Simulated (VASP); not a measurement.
The system is GaN.

```xyz
2
Lattice="0.0000 2.2490 2.2490 2.2490 0.0000 2.2490 2.2490 2.2490 0.0000" Properties=species:S:1:pos:R:3 pbc="T T T"
Ga    0.0000    0.0000    0.0000
N     1.1245    1.1245    1.1245
```

Base run:

- Program: VASP 6.6.1
- Functional: r2SCAN
- Potentials or basis: VASP PAW PBE potentials, release 64 (Ga_d, N)
- Cutoff: 660 eV
- k mesh: 6 × 6 × 6
- Occupations: gaussian, width 0.01 eV
- Spin: no spin polarisation

Its results: band gap on the k mesh 2.16 eV, direct; pressure 1.1 GPa.

Problem. The run is repeated on the same cell with these changes: functional from r2SCAN to PBE; cutoff from 660 eV to 600 eV; k mesh from 6 × 6 × 6 to 10 × 10 × 10. What comes out?

Solution. Band gap on the k mesh 1.76 eV, direct; pressure 6.1 GPa.

Several settings changed at once, so the effect can't be laid on one alone.

Caveats: the PAW data sets were made with another functional, which shifts forces and pressure a little (some runs).

Wall time of the runs with 2 atoms in the input: PBE single point, 14 s; r2SCAN single point, 30 s. They ran on one MPI rank of Intel Xeon Platinum 8488C (Sapphire Rapids). The times give a sense of scale, and aren't a controlled comparison. The hosts were shared with other jobs.
